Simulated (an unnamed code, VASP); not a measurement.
## Ir in VASP and in the unnamed code

Contents of INCAR:

```
PREC = Accurate
ENCUT = 500
EDIFF = 1E-6
ISMEAR = 0
SIGMA = 0.15
LREAL = False
LASPH = True
NELM = 120
ALGO = Normal
ISIF = 2
LWAVE = False
LCHARG = False
NBANDS = 14
GGA_COMPAT = False
```

KPOINTS

```
Automatic mesh
0
Gamma
  22 22 22
```

The input POSCAR:

```
Ir
1.0
    0.0000000000      2.2234147828      1.5112550279
    2.2234147828      0.0000000000      1.5112550279
    2.2234147828      2.2234147828      0.0000000000
Ir
1
Direct
    0.0000000000      0.0000000000      0.0000000000
```

Input for the unnamed code:

```yaml
crystal:
  lattice:
    - [0.0, 2.2234147828, 1.5112550279]
    - [2.2234147828, 0.0, 1.5112550279]
    - [2.2234147828, 2.2234147828, 0.0]
  atoms:
    - { symbol: Ir, position: [0.0, 0.0, 0.0] }
basis:
  ecutwfc: 420
kpoints:
  mp_grid: { grid: [22, 22, 22] }
hamiltonian:
  xc: lda
  pseudopotentials: { kind: paw, paw: { folder: soft_1 } }
scf:
  occupations: { method: gaussian, width: 0.15 }
output:
  forces: true
  stress: true
  eigenvalues: true
```

Alike in both runs: task single point; functional LDA; k mesh 22 × 22 × 22; occupations gaussian, width 0.15 eV; no spin polarisation.

|  | VASP | unnamed code |
| --- | --- | --- |
| version | VASP 6.6.1 | unnamed code |
| potentials or method | VASP PAW LDA potentials, release 64 (Ir_sv_GW), cutoff 500 eV | scalar-relativistic, plane waves, PAW |
| valence electrons in the cell | 17 | 17 |

```tsv
	VASP	unnamed code	unnamed code less VASP
gap on the k mesh at the Fermi level (eV)	none	none	-
pressure (GPa)	-16.1	-14.3	+1.81
traceless stress, the component that is largest in VASP (GPa)	-13.70	-13.85	-0.149
```

LDA's correlation is that of Perdew and Zunger in VASP and of Perdew and Wang (1992) in the unnamed code. A gap of «none» marks a metal or a gap that the smearing closes.

Spin-orbit coupling is off throughout.

Cost of the runs:

- unnamed code: 9.8 s of wall time on 1 thread of an Intel Xeon Platinum 8223CL (Skylake/Cascade Lake), started by `dft run input.yaml --threads 1 --pin off --max-ram 2048MiB --backend cpu --events-out ev --progress --plain --runs-dir out`.

Each time is that of a single run on a host shared with other jobs, which can slow it. A time includes anything else that the run computed. The unnamed code was a development build.
